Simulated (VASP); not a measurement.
Crystal: Mn.

```xyz
1
Lattice="2.3325 0.0000 0.0000 0.0000 2.3325 0.0000 0.0000 0.0000 2.3325" Properties=species:S:1:pos:R:3 pbc="T T T"
Mn    0.0000    0.0000    0.0000
```

```yaml
Program: VASP 6.6.1
Task: relaxation of cell and atoms
Functional: revPBE
Potentials_or_basis: VASP PAW PBE potentials, release 64 (Mn_pv)
Cutoff: 600 eV
k_mesh: 13 × 13 × 13
Occupations: fermi-dirac, width 0.1 eV
Spin: no spin polarisation
```

At the start: pressure -8.1 GPa; volume 12.69 Å³/atom.

Task: How do energy, volume and symmetry change on relaxing?

Result: Over 3 steps the energy falls by 14.5 meV/atom and the volume is 12.14 Å³/atom (-4.3 %); space group Pm-3m (No. 221, to 0.05 Å).

Step by step:
```
step  energy change (eV)  largest force (eV/Å)  pressure (GPa)  volume (Å³)
   1              0.0000                0.0000           -8.06        12.69
   2              0.0047                0.0000           11.18        11.55
   3             -0.0145                0.0000           -0.01        12.14
```

Final structure:
```yaml
crystal:
  lattice:
    - [2.29823, 0.00000, 0.00000]
    - [0.00000, 2.29823, 0.00000]
    - [0.00000, 0.00000, 2.29823]
  atoms:
    - { symbol: Mn, position: [0.00000, 0.00000, 0.00000] }
```

Caveat: the PAW data sets were made with another functional, which shifts forces and pressure a little; the run has no spin polarisation.

Time and hardware: the revPBE cell relaxation behind this took 14 s of wall time on one MPI rank of Intel Xeon Platinum 8488C (Sapphire Rapids). Command: `mpirun -np 1 vasp_std > vasp.out`. The host was shared with other jobs, which can slow a run.
